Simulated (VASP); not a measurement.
A run of VASP 6.6.1 is set up as follows.

The input INCAR:

```
ALGO = Normal ; DIPOL = 0.5 0.5 0.500
EDIFF = 1E-6 ; ENCUT = 400
GGA = PE ; GGA_COMPAT = F
IDIPOL = 3 ; ISIF = 2
ISMEAR = 0 ; LASPH = T
LCHARG = F ; LDIPOL = T
LREAL = F ; LWAVE = F
NBANDS = 19 ; NELM = 120
NELMDL = -8 ; PREC = Accurate
SIGMA = 0.05
```

Contents of KPOINTS:

```
k-points
0
Gamma
  6 6 1
```

File POSCAR:

```
TiTe2
1.0
    3.7544240630      0.0000000000      0.0000000000
   -1.8772120310      3.2514266150      0.0000000000
    0.0000000000      0.0000000000     26.9678955750
Te Ti
2 1
Direct
    0.3333333333      0.6666666667      0.4354056423
    0.6666666667      0.3333333333      0.5645943577
    0.0000000000      0.0000000000      0.5000000000
```

Potentials or basis: VASP PAW PBE potentials, release 64 (Te, Ti_sv).

The run is started by

```sh
$ cat potpaw_PBE.64/Te/POTCAR potpaw_PBE.64/Ti_sv/POTCAR > POTCAR
$ mpirun -np 1 vasp_std > vasp.out
```

(1) What does it give for the band gap on the k mesh?

(2) What does it give for the largest force?

## Answers

(1) zero (bands 12 and 13 overlap by 0.54 eV).

(2) 0.052 eV/Å.

Caveat: spin-orbit coupling is left out, which moves the levels of the heavy elements.

The PBE single point behind this (3 atoms in its input) took 56 s of wall time on one MPI rank of Intel Xeon 8481C. The host was shared, so the time is rough.
